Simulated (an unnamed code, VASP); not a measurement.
## One calculation of ZnO, two programs

```
Zn O
1.0
     0.00000    2.14444    2.14444
     2.14444    0.00000    2.14444
     2.14444    2.14444    0.00000
Zn O
1 1
Direct
  0.00000 0.00000 0.00000
  0.50000 0.50000 0.50000
```

Change from the starting cell: hydrostatic strain +0.5%.

Alike in both runs: task single point; functional HSE06; k mesh 8 × 8 × 8; no spin polarisation.

|  | VASP | unnamed code |
| --- | --- | --- |
| version | VASP 6.6.1 | unnamed code |
| potentials or method | VASP PAW PBE potentials, release 64 (Zn, O) | plane waves, PAW |
| plane-wave cutoff (eV) | 520 | 420 |
| occupations | gaussian, width 0.01 eV | fixed |
| valence electrons in the cell | 18 | 18 |

```tsv
	VASP	unnamed code	unnamed code less VASP
gap on the k mesh at the Fermi level (eV)	2.59	2.65	+0.065
pressure (GPa)	-0.5	-1.9	-1.38
```

The unnamed code's warnings: stress exchange threshold loose, stress scf threshold loose.
